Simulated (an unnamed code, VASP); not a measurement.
Two plane-wave programs on Ni

```
Ni
1.0
    -2.82044    2.82081    1.16472
     2.82081   -2.82044    1.16472
     1.46881    1.46881   -1.16404
Ni
2
Cartesian
  4.2895 -1.3515 0.0007
  -0.6756 2.1448 0.5827
```

Alike in both runs: task single point; functional PBEsol; k mesh 17 × 17 × 16; occupations fermi-dirac, width 0.1 eV; no spin polarisation.

```csv
,VASP,unnamed code
version,VASP 6.6.1,unnamed code
potentials or method,"VASP PAW PBE potentials, release 64 (Ni)","plane waves (420 eV) with PAW, scalar-relativistic"
plane-wave cutoff (eV),520,420
valence electrons in the cell,20,36
```

VASP gave:

```
pressure (GPa)                                                : 22.7
traceless stress, the component that is largest in VASP (GPa) : -0.47
```

What did the unnamed code give for the same quantities?

Pressure (GPa): 23.0; traceless stress, the component that is largest in VASP (GPa): -0.45.

VASP's potentials were made for PBE, not for PBEsol, and the unnamed code warns of the same on its side. VASP's potentials hold 20 valence electrons a cell and the unnamed code's 36, so a difference there can come from the potentials and not from the codes.

Run times:

|  | VASP | unnamed code |
| --- | --- | --- |
| wall time | not given | 11 s |
| run on | 1 core | 2 threads |
| processor | AMD EPYC 7R13 (Zen 3) | Intel Xeon Platinum 8375C (Ice Lake) |
| launch command | `mpirun -np 1 vasp_std > vasp.out` | not recorded |

Each run was timed once on a shared host, so it is rough. A time includes anything else that the run computed. The unnamed code was a development build. These times show the scale of the cost.
